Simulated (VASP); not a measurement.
Runs of VASP 6.6.1 on F. The structure is that of space group Fm-3m (No. 225), or close to it. The cells are those of the table. 

```tsv
task	cell	k mesh	gap on the mesh (eV)	pressure (GPa)
relaxation of cell and atoms	relaxed to 110 GPa from a = 2.037 Å, angles 60.0°, 1 atom	21 × 21 × 21	none	110.0
single point	a = 2.033 Å, angles 60.0°, 1 atom	21 × 21 × 21	none	111.2
single point	a = 2.435 Å, angles 60.0°, 1 atom	18 × 18 × 18	none	-0.6
single point	a = 2.037 Å, angles 60.0°, 1 atom	21 × 21 × 21	none	(a)
relaxation of cell and atoms	relaxed to 110 GPa from a = 2.033 Å, angles 60.0°, 1 atom	21 × 21 × 21	none	110.0
```

Alike in all rows: level PBE; potentials or basis VASP PAW PBE potentials, release 64 (F); no spin polarisation; cutoff (eV) 600; smearing fermi-dirac 0.08 eV.

Q: Estimate the missing entries.

A: (a) 108.6.

Caveats: an odd number of electrons without spin polarisation forces a metal; a magnetic or distorted state may lie lower; the cell is relaxed towards a set pressure, so the run minimises the enthalpy, not the energy (at least some runs); the cell stands under pressure (at least some runs); the nearest neighbours stand farther apart than a usual bond (at least some runs).

A gap of «none» marks levels without a gap at the run's occupations.

Wall time of the runs: PBE cell relaxation (2 runs), 9.4 to 11 s each; PBE single point (3 runs), 7.8 to 12 s each. They ran on one MPI rank of Intel Xeon 8481C. Launch command: `mpirun -np 1 vasp_std > vasp.out`. Each time covers all that its run computed. The hosts were shared, so the times are rough.
